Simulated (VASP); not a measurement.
Runs of VASP 6.6.1 on Hf. The structure is that of space group Fm-3m (No. 225), or close to it. The cells are those of the table. 

| cell | gap on the mesh (eV) | pressure (GPa) |
| --- | --- | --- |
| a = 3.155, b = 3.155, c = 3.171 Å, angles 59.8, 59.8, 60.3°, 1 atom | none | (a) |
| a = 3.108 Å, angles 61.3°, 1 atom | none | -5.5 |
| a = 3.124 Å, angles 60.7°, 1 atom | none | -5.6 |
| a = 3.187 Å, angles 58.0°, 1 atom | none | -5.5 |

Alike in all rows: task electric field gradients; level LDA; potentials or basis VASP PAW LDA potentials, release 64 (Hf_pv); no spin polarisation; k mesh 13 × 13 × 13; cutoff (eV) 400; smearing fermi-dirac 0.03 eV.

Fill in the values left out.

(a) -7.5.

Caveats: the cell stands under tension; spin-orbit coupling is left out, which moves the levels of the heavy elements.

A k mesh can miss the band edges, and the runs leave out spin-orbit coupling on Hf.

A gap of «none» marks levels without a gap at the run's occupations.

Time and hardware: 4 timed runs behind this took 25 to 31 s of wall time each, on one MPI rank of Intel Xeon (Emerald Rapids) or Intel Xeon 8481C. Launch command: `mpirun -np 1 vasp_std > vasp.out`. The hosts were shared with other jobs.
